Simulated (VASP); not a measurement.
The system is Na2GaCl3.

```
Na Ga Cl
1.0
     3.81322    0.00000    0.00000
     0.00000    3.81322    0.00000
     0.00000    0.00000   12.07462
Na Ga Cl
2 1 3
Direct
  0.00000 0.00000 0.33344
  0.00000 0.00000 0.66656
  0.00000 0.00000 0.00000
  0.50000 0.50000 0.17872
  0.50000 0.50000 0.50000
  0.50000 0.50000 0.82128
```

The cell was generated, and may not be a known phase.

```yaml
Program: VASP 6.6.1
Task: relaxation of cell and atoms
Functional: PBE
Potentials_or_basis: VASP PAW PBE potentials, release 64 (Na_pv, Ga_d, Cl)
Cutoff: 500 eV
k_mesh: 3 × 3 × 1
Occupations: gaussian, width 0.15 eV
Spin: no spin polarisation
```

At the start: pressure -3.5 GPa; volume 29.26 Å³/atom.

Task: How do energy, volume and symmetry change on relaxing?

Result: Over 4 steps the energy falls by 92.0 meV/atom and the volume is 22.88 Å³/atom (-21.8 %); space group P4/mmm (No. 123, to 0.1 Å) before and after.

Step by step:
```tsv
step	energy change (eV)	largest force (eV/Å)	pressure (GPa)	volume (Å³)
1	0.0000	0.1227	-3.51	175.57
2	-0.3350	0.1026	-2.64	159.76
3	-0.5407	0.0784	-0.78	142.96
4	-0.5520	0.0728	0.21	137.30
```

Final structure:
```
Na Ga Cl
1.0
     3.57460    0.00000    0.00000
     0.00000    3.57460    0.00000
     0.00000    0.00000   10.74483
Na Ga Cl
2 1 3
Cartesian
  0.0000 0.0000 3.5935
  0.0000 0.0000 7.1513
  0.0000 0.0000 0.0000
  1.7873 1.7873 1.9065
  1.7873 1.7873 5.3724
  1.7873 1.7873 8.8384
```

Caveat: the k points lie up to 0.59 Å⁻¹ apart in the final cell; the volume moved by over 15 % at a fixed basis, so the end points are rough; the relaxation stopped at a loose force limit of 0.08 eV/Å, so its end isn't a converged minimum.

The PBE cell relaxation behind this (6 atoms in its input) took 52 s on one MPI rank of Intel Xeon 8481C. The command was `mpirun -np 1 vasp_std > vasp.out`. The host was shared, so the time is rough.
